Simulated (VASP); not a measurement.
# Al8N in VASP: notebook

The runs below take Al8N through single point, with PBE.

All numbers are computed with VASP 6.6.1; they aren't measurements. Logs are shortened: lines on timing, memory, paths and dates and some standing lists are left out, and cuts for length are marked.

### Step 1. The cell of the first run

The cell holds a slab with vacuum, 9 atoms: a = 2.854 Å, b = 2.854 Å, c = 31.975 Å, α = 90.00°, β = 90.00°, γ = 120.00°.

### Step 2. Single point, PBE

Input file INCAR:

```
PREC = Accurate
ENCUT = 520
EDIFF = 1E-7
ISMEAR = 0
SIGMA = 0.1
LREAL = False
LASPH = True
NELM = 60
ALGO = Normal
ISIF = 2
LWAVE = False
LCHARG = True
LDIPOL = True
IDIPOL = 3
DIPOL = 0.5 0.5 0.416
GGA = PE
LELF = True
LVHAR = True
LVACPOTAV = True
NBANDS = 24
```

Input file KPOINTS:

```
regular mesh
0
Gamma
  9 9 1
```

Input file POSCAR:

```
Al8N
1.0
    2.8535431553      0.0000000000      0.0000000000
   -1.4267715776      2.4712408633      0.0000000000
    0.0000000000      0.0000000000     31.9749291745
Al N
8 1
Direct
    0.3333333333      0.6666666667      0.1250980097
    0.0000000000      0.0000000000      0.1984481219
    0.6666666667      0.3333333333      0.2717982342
    0.0000000000      0.0000000000      0.3451483464
    0.3333333333      0.6666666667      0.4179223923
    0.0000000000      0.0000000000      0.4916598226
    0.6666666667      0.3333333333      0.5654146322
    0.0000000000      0.0000000000      0.6403432221
    0.0000000000      0.3333333333      0.6861312688
```

Potentials or basis: VASP PAW PBE potentials, release 64 (Al, N).

On the command line:

```
> cat potpaw_PBE.64/Al/POTCAR potpaw_PBE.64/N/POTCAR > POTCAR
> mpirun -np 1 vasp_std > vasp.out
```

OUTCAR:

```text
PREC = Accurate
   ENCUT = 520
   EDIFF = 1E-7
   ISMEAR = 0
   LREAL = False
   LASPH = True
   NELM = 60
   ISIF = 2
   GGA = PE

 ion  position               nearest neighbor table
   1  0.333  0.667  0.125-   2 2.87   2 2.87   2 2.87
   2  0.000  0.000  0.198-   1 2.87   1 2.87   1 2.87   3 2.87   3 2.87   3 2.87
   3  0.667  0.333  0.272-   4 2.87   4 2.87   4 2.87   2 2.87   2 2.87   2 2.87
   4  0.000  0.000  0.345-   5 2.85   5 2.85   5 2.85   3 2.87   3 2.87   3 2.87
   5  0.333  0.667  0.418-   4 2.85   4 2.85   4 2.85   6 2.88   6 2.88   6 2.88
   6  0.000  0.000  0.492-   5 2.88   5 2.88   5 2.88   7 2.88   7 2.88   7 2.88
   7  0.667  0.333  0.565-   6 2.88   6 2.88   6 2.88   8 2.91   8 2.91   8 2.91
   8  0.000  0.000  0.640-   9 1.75   9 2.40   7 2.91   7 2.91   7 2.91
   9  0.000  0.333  0.686-   8 1.75   8 2.40

  LATTYP: Found a hexagonal cell.
 ALAT       =     2.8535431553
 C/A-ratio  =    11.2053427736

  Lattice vectors:

 A1 = (   2.8535431553,   0.0000000000,   0.0000000000)
 A2 = (  -1.4267715776,   2.4712408633,   0.0000000000)
 A3 = (   0.0000000000,   0.0000000000,  31.9749291745)

Analysis of symmetry for initial positions (statically):
=====================================================================
 Subroutine PRICEL returns:
 Original cell was already a primitive cell.

 Routine SETGRP: Setting up the symmetry group for a
 hexagonal supercell.

 Subroutine GETGRP returns: Found  1 space group operations
 (whereof  1 operations were pure point group operations)
 out of a pool of 24 trial point group operations.

The static configuration has the point symmetry C_1 .

Analysis of symmetry for dynamics (positions and initial velocities):
=====================================================================
 Subroutine PRICEL returns:
 Original cell was already a primitive cell.

 Routine SETGRP: Setting up the symmetry group for a
 hexagonal supercell.

 Subroutine GETGRP returns: Found  1 space group operations
 (whereof  1 operations were pure point group operations)
 out of a pool of 24 trial point group operations.

The dynamic configuration has the point symmetry C_1 .

 Subroutine INISYM returns: Found  1 space group operations
 (whereof  1 operations are pure point group operations),
 and found     1 'primitive' translations

----------------------------------------------------------------------------------------

                                     Primitive cell

  volume of cell :     225.4806

  direct lattice vectors                    reciprocal lattice vectors
     2.853543155  0.000000000  0.000000000     0.350441520  0.202327506  0.000000000
    -1.426771578  2.471240863  0.000000000     0.000000000  0.404655012  0.000000000
     0.000000000  0.000000000 31.974929175     0.000000000  0.000000000  0.031274502

  length of vectors
     2.853543155  2.853543155 31.974929175     0.404655012  0.404655012  0.031274502

  position of ions in fractional coordinates (direct lattice)
     0.333333333  0.666666667  0.125098010
     0.000000000  0.000000000  0.198448122
     0.666666667  0.333333333  0.271798234
     0.000000000  0.000000000  0.345148346
     0.333333333  0.666666667  0.417922392
     0.000000000  0.000000000  0.491659823
     0.666666667  0.333333333  0.565414632
     0.000000000  0.000000000  0.640343222
     0.000000000  0.333333333  0.686131269

  ion indices of the primitive-cell ions
   primitive index   ion index
                 1           1
                 2           2
                 3           3
                 4           4
                 5           5
                 6           6
                 7           7
                 8           8
                 9           9

----------------------------------------------------------------------------------------

 KPOINTS: regular mesh

Automatic generation of k-mesh.
 Grid dimensions read from file:
 generate k-points for:    9    9    1

 Generating k-lattice:

  Cartesian coordinates                     Fractional coordinates (reciprocal lattice)
     0.038937947  0.022480834  0.000000000     0.111111111 -0.000000000  0.000000000
     0.000000000  0.044961668  0.000000000     0.000000000  0.111111111  0.000000000
     0.000000000  0.000000000  0.031274502     0.000000000  0.000000000  1.000000000

  Length of vectors
     0.044961668  0.044961668  0.031274502

  Shift w.r.t. Gamma in fractional coordinates (k-lattice)
     0.000000000  0.000000000  0.000000000

 Subroutine IBZKPT returns following result:
 ===========================================

 Found     41 irreducible k-points:

 Following reciprocal coordinates:
            Coordinates               Weight
  0.000000  0.000000  0.000000      1.000000
  0.111111  0.000000  0.000000      2.000000
  0.000000  0.111111  0.000000      2.000000
 -0.111111  0.111111  0.000000      2.000000
  0.222222  0.000000  0.000000      2.000000
  0.000000  0.222222  0.000000      2.000000
[... 16 lines left out ...]
  0.333333  0.111111  0.000000      2.000000
 -0.111111  0.444444  0.000000      2.000000
 [... further k-points ...]
   k-points           NKPTS =     41   k-points in BZ     NKDIM =     41   number of bands    NBANDS=     24
   number of dos      NEDOS =    301   number of ions     NIONS =      9
   total plane-waves  NPLWV = 138240
   dimension x,y,z NGX =    24 NGY =   24 NGZ =  240
   dimension x,y,z NGXF=    48 NGYF=   48 NGZF=  480
   ions per type =               8   1
   NGX,Y,Z   is equivalent  to a cutoff of  13.98, 13.98, 12.48 a.u.
   NGXF,Y,Z  is equivalent  to a cutoff of  27.96, 27.96, 24.96 a.u.
 SYSTEM =  unknown system
   PREC   = accura    normal or accurate (medium, high low for compatibility)
   ISTART =      0    job   : 0-new  1-cont  2-samecut
   ICHARG =      2    charge: 1-file 2-atom 10-const
   ISPIN  =      1    spin polarized calculation?
   LNONCOLLINEAR =      F non collinear calculations
   LSORBIT =      F    spin-orbit coupling
   LASPH  =      T    aspherical Exc in radial PAW
   ENCUT  =  520.0 eV  38.22 Ry    6.18 a.u.   5.31  5.31 59.45*2*pi/ulx,y,z
   NELM   =     60;   NELMIN=  2; NELMDL= -5     # of ELM steps
   EDIFF  = 0.1E-06   stopping-criterion for ELM
   LREAL  =      F    real-space projection
   EDIFFG = 0.1E-05   stopping-criterion for IOM
   NSW    =      0    number of steps for IOM
   IBRION =     -1    ionic relax: 0-MD 1-quasi-New 2-CG
   NFREE  =      0    steps in history (QN), initial steepest desc. (CG)
   ISIF   =      2    stress and relaxation
   ISYM   =      2    0-nonsym 1-usesym 2-fastsym
   POTIM  = 0.5000    time-step for ionic-motion
   TEBEG  =    0.0;   TEEND  =   0.0 temperature during run
   PSTRESS=    0.0 pullay stress
   NELECT =      29.0000    total number of electrons
   NUPDOWN=      -1.0000    fix difference up-down
   EMIN   =  10.00;   EMAX   =-10.00  energy-range for DOS
   EFERMI =   0.00;   METHOD = LEGACY
   ISMEAR =     0;   SIGMA  =   0.10  broadening in eV -4-tet -1-fermi 0-gaus
   EFERMI_NEDOS =   21; number of points for ismear=-14 and -15
   IALGO  =     38    algorithm
   IMIX   =      4    mixing-type and parameters
     AMIX     =   0.40;   BMIX     =  1.00
     AMIX_MAG =   1.60;   BMIX_MAG =  1.00
  volume/ion in A,a.u.               =      25.05       169.07
  Fermi-wavevector in a.u.,A,eV,Ry     =   0.826363  1.561601  9.291101  0.682877
  Thomas-Fermi vector in A             =   1.938382
   LORBIT       =      0    0 simple, 1 ext, 2 COOP (PROOUT), +10 PAW based schemes
   GGA     = PE    functional components
   LHFCALC =     F    Hartree Fock is set to
   AEXX    =    0.0000 exact exchange contribution
   IVDW    =     0    specifies the selected vdW correction
   LEPSILON=     F    determine dielectric tensor
   LRPA    =     F    only Hartree local field effects (RPA)
 non-spin polarized calculation
 Gauss-broadening in eV      SIGMA  =   0.10
  energy-cutoff  :      520.00
  volume of cell :      225.48
 maximum number of plane-waves:      6109
 NGX is ok and might be reduce to    24

 number of electron      29.0000000 magnetization

 dipolmoment           0.000000      0.000000      0.166920 electrons x Angstroem

 Free energy of the ion-electron system (eV)
  ---------------------------------------------------
  ext. energy  EPLUGINS =         0.00000000
  ---------------------------------------------------
  free energy    TOTEN  =       -34.68975544 eV

  energy without entropy =      -34.65860680  energy(sigma->0) =      -34.67418112

 E-fermi :   2.3431     XC(G=0):  -6.8935

 val. band max:        2.3417031965   @ k =  -0.1111   0.2222   0.0000
 cond. band min:       2.3465857581   @ k =  -0.4444   0.2222   0.0000
 fundamental gap:      0.0048825615
 Fermi energy:         2.3430706699

 k-point     1 :       0.0000    0.0000    0.0000
  band No.  band energies     occupation
      1     -12.0491      2.00000
      2      -8.6714      2.00000
      3      -8.3319      2.00000
      4      -7.8286      2.00000
      5      -7.0796      2.00000
      6      -6.2033      2.00000
[... 16 lines left out ...]
     23      12.0384      0.00000
     24      12.9294      0.00000

 k-point     2 :       0.1111    0.0000    0.0000
  band No.  band energies     occupation
      1     -11.8860      2.00000
      2      -8.3728      2.00000
      3      -8.0346      2.00000
      4      -7.5333      2.00000
      5      -6.7870      2.00000
      6      -5.9144      2.00000
[... 16 lines left out ...]
     23      10.2843      0.00000
     24      10.7002      0.00000

 k-point     3 :       0.0000    0.1111    0.0000
  band No.  band energies     occupation
      1     -11.8829      2.00000
      2      -8.3728      2.00000
      3      -8.0346      2.00000
      4      -7.5333      2.00000
      5      -6.7869      2.00000
      6      -5.9142      2.00000
[... 16 lines left out ...]
     23      10.2304      0.00000
     24      10.7036      0.00000

 k-point     4 :      -0.1111    0.1111    0.0000
  band No.  band energies     occupation
      1     -11.8829      2.00000
      2      -8.3728      2.00000
      3      -8.0346      2.00000
      4      -7.5333      2.00000
      5      -6.7870      2.00000
      6      -5.9142      2.00000
[... 16 lines left out ...]
     23      10.2145      0.00000
     24      10.7168      0.00000

 k-point     5 :       0.2222    0.0000    0.0000
  band No.  band energies     occupation
      1     -11.4368      2.00000
      2      -7.4809      2.00000
      3      -7.1466      2.00000
      4      -6.6516      2.00000
      5      -5.9141      2.00000
      6      -5.0537      2.00000
[... 16 lines left out ...]
     23       8.2572      0.00000
     24       8.6468      0.00000

 k-point     6 :       0.0000    0.2222    0.0000
  band No.  band energies     occupation
      1     -11.4238      2.00000
      2      -7.4809      2.00000
      3      -7.1465      2.00000
      4      -6.6514      2.00000
      5      -5.9136      2.00000
      6      -5.0526      2.00000
[... 16 lines left out ...]
     23       8.2766      0.00000
     24       8.5743      0.00000
[... 379 lines left out ...]
 k-point    21 :       0.1111    0.2222    0.0000
  band No.  band energies     occupation
      1     -11.0363      2.00000
      2      -6.5947      2.00000
      3      -6.2643      2.00000
      4      -5.7759      2.00000
      5      -5.0484      2.00000
      6      -4.2024      2.00000
[... 16 lines left out ...]
     23       6.6032      0.00000
     24       6.9475      0.00000

 k-point    22 :       0.3333   -0.1111    0.0000
  band No.  band energies     occupation
      1     -11.0471      2.00000
      2      -6.5947      2.00000
      3      -6.2645      2.00000
      4      -5.7763      2.00000
      5      -5.0492      2.00000
      6      -4.2042      2.00000
[... 16 lines left out ...]
     23       6.5622      0.00000
     24       7.1160      0.00000

 k-point    23 :       0.3333    0.1111    0.0000
  band No.  band energies     occupation
      1     -10.5010      2.00000
      2      -4.8397      2.00000
      3      -4.5195      2.00000
      4      -4.0499      2.00000
      5      -3.3586      2.00000
      6      -2.5824      2.00000
[... 16 lines left out ...]
     23       5.8476      0.00000
     24       6.0963      0.00000

 k-point    24 :      -0.1111    0.4444    0.0000
  band No.  band energies     occupation
      1     -10.4613      2.00000
      2      -4.8396      2.00000
      3      -4.5192      2.00000
      4      -4.0490      2.00000
      5      -3.3563      2.00000
      6      -2.5784      2.00000
[... 16 lines left out ...]
     23       5.7970      0.00000
     24       6.0993      0.00000

 [... further k-points ...]
[... 5 lines left out ...]
  --------------------------------------------------------------------------------------
  -------------------------------------------------------------------------------------
  Total       -0.8001164     -0.1711917     -0.2767459     -0.7223518      3.0703403     -1.5110807
  in kB       -5.6853167     -1.2164220     -1.9664491     -5.1327511     21.8166456    -10.7371526
  external PRESSURE =      -2.9560626 kB  Pullay stress =       0.0000000 kB

 VOLUME and BASIS-vectors are now :
 -----------------------------------------------------------------------------
  energy-cutoff  :      520.00
  volume of cell :      225.48
      direct lattice vectors                 reciprocal lattice vectors
     2.853543155  0.000000000  0.000000000     0.350441520  0.202327506  0.000000000
    -1.426771578  2.471240863  0.000000000     0.000000000  0.404655012  0.000000000
     0.000000000  0.000000000 31.974929175     0.000000000  0.000000000  0.031274502

 POSITION                                       TOTAL-FORCE (eV/Angst)
 -----------------------------------------------------------------------------------
     -0.00000      1.64749      4.00000        -0.000117     -0.001410     -0.066322
      0.00000      0.00000      6.34536        -0.004062      0.006151      0.042891
      1.42677      0.82375      8.69073         0.013482      0.002633      0.008668
      0.00000      0.00000     11.03609        -0.005384      0.010681     -0.050672
     -0.00000      1.64749     13.36304        -0.001357     -0.003581      0.177073
      0.00000      0.00000     15.72079         0.003260     -0.009375     -0.071899
      1.42677      0.82375     18.07909        -0.102495     -0.010659      0.099939
      0.00000      0.00000     20.47493         1.259662     -2.160612     -0.157315
     -0.47559      0.82375     21.93900        -1.162989      2.166172      0.017637
 -----------------------------------------------------------------------------------
    total drift:                                0.000026      0.000043     -0.000051

  FREE ENERGIE OF THE ION-ELECTRON SYSTEM (eV)
  ---------------------------------------------------
  free  energy   TOTEN  =       -34.6897554372 eV

  energy  without entropy=      -34.6586067978  energy(sigma->0) =      -34.67418112

 vacuum level on the upper side and lower side of the slab        10.656         6.372
```

It took 6.9 min on 1 thread of Intel Xeon Platinum 8488C (Sapphire Rapids), shared host; peak memory 0.45 GiB.

What came out:

| Quantity | Value |
| --- | --- |
| Free energy | -34.6898 eV |
| Largest force | 2.506 eV/Å |
| Band gap on the k mesh | zero (an odd number of electrons rules out a gap without spin polarisation) |

Forces in eV/Å, atoms in the order of the input:
```
Al   0.000 -0.001 -0.066
Al  -0.004  0.006  0.043
Al   0.013  0.003  0.009
Al  -0.005  0.011 -0.051
Al  -0.001 -0.004  0.177
Al   0.003 -0.009 -0.072
Al  -0.102 -0.011  0.100
Al   1.260 -2.161 -0.157
N   -1.163  2.166  0.018
```

Levels at points of the mesh, in eV from the Fermi level:
```
           k point  band 10  band 11  band 12  band 13  band 14  band 15  band 16  band 17  band 18  band 19
(0.00, 0.00, 0.00)    -3.59    -2.18    -0.81     0.54     1.05     1.23     2.40     3.71     4.77     6.02
```

### Step 3. Single point, PBE

Input file INCAR:

```
SYSTEM = Al8N
PREC = Accurate
ENCUT = 520
EDIFF = 1E-6
ISMEAR = 0
SIGMA = 0.1
LREAL = .FALSE.
LASPH = .TRUE.
NELM = 60
ALGO = Normal
ISIF = 2
LWAVE = .FALSE.
LCHARG = .TRUE.
LDIPOL = .TRUE.
IDIPOL = 3
DIPOL = 0.5 0.5 0.417
GGA = PE
LELF = .TRUE.
LVHAR = .TRUE.
LVACPOTAV = .TRUE.
NBANDS = 24
```

Input file KPOINTS:

```
Automatic mesh
0
G
  9 9 1
  0 0 0
```

POSCAR: that of step 2 with these lines changed.

```diff
@@ -16,2 +16,2 @@
     0.0000000000      0.0000000000      0.6403432221
-    0.0000000000      0.3333333333      0.6861312688
+    0.0000000000      0.1666666667      0.6951747099
```

Potentials or basis: VASP PAW PBE potentials, release 64 (Al, N).

On the command line:

```
> cat potpaw_PBE.64/Al/POTCAR potpaw_PBE.64/N/POTCAR > POTCAR
> mpirun -np 1 vasp_std > vasp.out
```

It took 7.2 min on 1 thread of Intel Xeon Platinum 8488C (Sapphire Rapids), shared host; peak memory 0.44 GiB.

It converged, with:

```yaml
Free_energy: -34.0512 eV
Largest_force: 0.707 eV/Å
Band_gap_on_the_k_mesh: zero (an odd number of electrons rules out a gap without spin polarisation)
```

Forces in eV/Å, atoms in the order of the input:
```
Al   0.001 -0.001 -0.108
Al  -0.005  0.005  0.046
Al   0.003  0.000  0.032
Al  -0.004  0.006 -0.027
Al  -0.001  0.005  0.172
Al   0.015 -0.023 -0.117
Al  -0.048  0.023  0.214
Al   0.336 -0.577 -0.232
N   -0.296  0.563  0.022
```

Levels at points of the mesh, in eV from the Fermi level:
```
           k point  band 11  band 12  band 13  band 14  band 15  band 16  band 17  band 18
(0.00, 0.00, 0.00)    -2.34    -1.04     0.44     1.24     1.26     2.11     3.54     4.63
```
